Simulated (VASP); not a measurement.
# NiO2: single point with r2SCAN

NiO2, a slab with vacuum:

```
CELL_PARAMETERS angstrom
2.81117 0.00000 0.00000
-1.40559 2.43454 0.00000
0.00000 0.00000 29.76633
ATOMIC_POSITIONS crystal
O 0.99663 0.99327 0.46823
O 0.66330 0.32659 0.53177
Ni 0.32997 0.65993 0.50000
```

```
Program             : VASP 6.6.1
Task                : single point
Functional          : r2SCAN
Potentials or basis : VASP PAW PBE potentials, release 64 (O, Ni_sv_GW)
Cutoff              : 580 eV
k mesh              : 12 × 12 × 1
Occupations         : gaussian, width 0.02 eV
Spin                : no spin polarisation
```

The largest force is 0.363 eV/Å and the band gap on the k mesh is 1.76 eV (least direct gap 1.97 eV).

Forces on the atoms (eV/Å):
```
O    0.000  0.000  0.363
O    0.000  0.000 -0.363
Ni   0.000  0.000  0.000
```

Levels at points of the mesh, in eV from the valence-band top:
| k point | band 11 | band 12 | band 13 | band 14 | band 15 | band 16 | band 17 | band 18 | band 19 | band 20 |
| --- | --- | --- | --- | --- | --- | --- | --- | --- | --- | --- |
| (0.00, 0.00, 0.00) | -2.04 | -0.94 | -0.65 | -0.65 | -0.11 | 2.87 | 2.87 | 8.46 | 8.84 | 8.90 |
| (0.50, 0.00, 0.00) | -2.33 | -1.76 | -1.53 | -1.40 | -0.92 | 2.18 | 2.78 | 13.49 | 14.08 | 14.60 |

It took 11 min on 1 thread of Intel(R) Xeon(R) Platinum 8259CL CPU @ 2.50GHz (Skylake/Cascade Lake), with other jobs on the host, peak memory 0.47 GiB.

Caveat: the PAW data sets were made with another functional, which shifts forces and pressure a little; the run has no spin polarisation. Spin polarisation is off, so any magnetic state and its effect on volume and gap are missing.
